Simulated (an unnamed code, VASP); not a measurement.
**Sn3O2: VASP beside the unnamed code**

```
CELL_PARAMETERS angstrom
3.28543 0.00000 0.00000
-1.64272 2.84527 0.00000
0.00000 0.00000 11.73460
ATOMIC_POSITIONS crystal
Sn 0.00000 0.00000 0.00000
Sn 0.33333 0.66667 0.65923
Sn 0.66667 0.33333 0.34077
O 0.33333 0.66667 0.25058
O 0.66667 0.33333 0.74942
```

Alike in both runs: functional r2SCAN; k mesh 6 × 6 × 4; occupations gaussian, width 0.1 eV; no spin polarisation.

The unnamed code relaxed the structure, and its values are those at the end. VASP's run is a single point on that final structure, the one shown.

```csv
,VASP,unnamed code
version,VASP 6.6.1,unnamed code
potentials or method,"VASP PAW PBE potentials, release 64 (Sn_d, O)","scalar-relativistic, plane waves, PAW"
plane-wave cutoff (eV),520,500
valence electrons in the cell,54,54
```

```tsv
	VASP	unnamed code	unnamed code less VASP
gap on the k mesh at the Fermi level (eV)	none	none	-
pressure (GPa)	0.4	0.1	-0.34
rms of the force components (eV/Å)	0.065	0.007	-0.0577
```

VASP's potentials were made for PBE, not for r2SCAN. A gap of «none» marks a metal or a gap that the smearing closes.

The k mesh is coarse, so the values compare programs but aren't converged.

How long it took:

- unnamed code: 9.3 min of wall time on 1 thread of an Intel Xeon Platinum 8259CL (Skylake/Cascade Lake), started by `dft run input.yaml --threads 1 --pin off --max-ram 2560MiB --backend cpu --events-out ev --progress --plain --runs-dir out`.

Each run was timed once on a shared host, so it is rough. The unnamed code's time covers its whole relaxation, of 35 steps. The unnamed code was a development build.
